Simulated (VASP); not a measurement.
Runs of VASP 6.6.1 on BaS. Symmetry: Fm-3m, No. 225, cubic system. Conventional cell: a = 6.424 Å, b = 6.424 Å, c = 6.424 Å, α = 90.00°, β = 90.00°, γ = 90.00°. Within 4.2 Å of Ba (site symmetry m-3m) lie 6 S at 3.21 Å. S (site symmetry m-3m) has 6 Ba at 3.21 Å within 4.2 Å. 

| level | k mesh | smearing | grid for exact exchange (PRECFOCK) | share of exact exchange | screening parameter | gap on the mesh (eV) | pressure (GPa) |
| --- | --- | --- | --- | --- | --- | --- | --- |
| PBEsol | 6 × 6 × 6 | gaussian 0.01 eV | - | - | - | 2.01 | -1.2 |
| PBE-based screened hybrid with 15 % exact exchange | 4 × 4 × 4 | gaussian 0.01 eV | Normal | 0.15 | 0.3 1/Å | 2.55 | 0.4 |
| PBE-based screened hybrid with 50 % exact exchange | 4 × 4 × 4 | gaussian 0.01 eV | Normal | 0.5 | 0.3 1/Å | 3.59 | (b) |
| PBEsol | 6 × 6 × 6 | methfessel-paxton 0.5 eV | - | - | - | (a) | -1.3 |
| PBEsol | 6 × 6 × 6 | fermi-dirac 0.001 eV | - | - | - | 2.01 | -1.2 |
| PBEsol | 6 × 6 × 6, shifted | gaussian 0.01 eV | - | - | - | 2.29 | -1.2 |

Alike in all rows: task single point; potentials or basis VASP PAW PBE potentials, release 64 (Ba_sv, S); no spin polarisation; cell as given; cutoff (eV) 520.

Question: Fill in the values left out.

Answer: (a) 2.02; (b) -0.2.

Caveats: some runs use coarse meshes; the PAW data sets were made with another functional, which shifts forces and pressure a little; spin-orbit coupling is left out, which moves the levels of the heavy elements; a shifted mesh leaves out Γ, where band edges can lie (at least some runs).

A k mesh can miss the band edges, and the runs leave out spin-orbit coupling on Ba.

Time and hardware: 6 timed runs behind this (inputs of 2 atoms) needed 15 s to 10 min of wall time each (median 4.2 min), on one MPI rank of AMD EPYC 7R13 (Zen 3) or virtual AMD Turin. Launch command: `mpirun -np 1 vasp_std > vasp.out`. The hosts were shared with other jobs, which can slow a run.
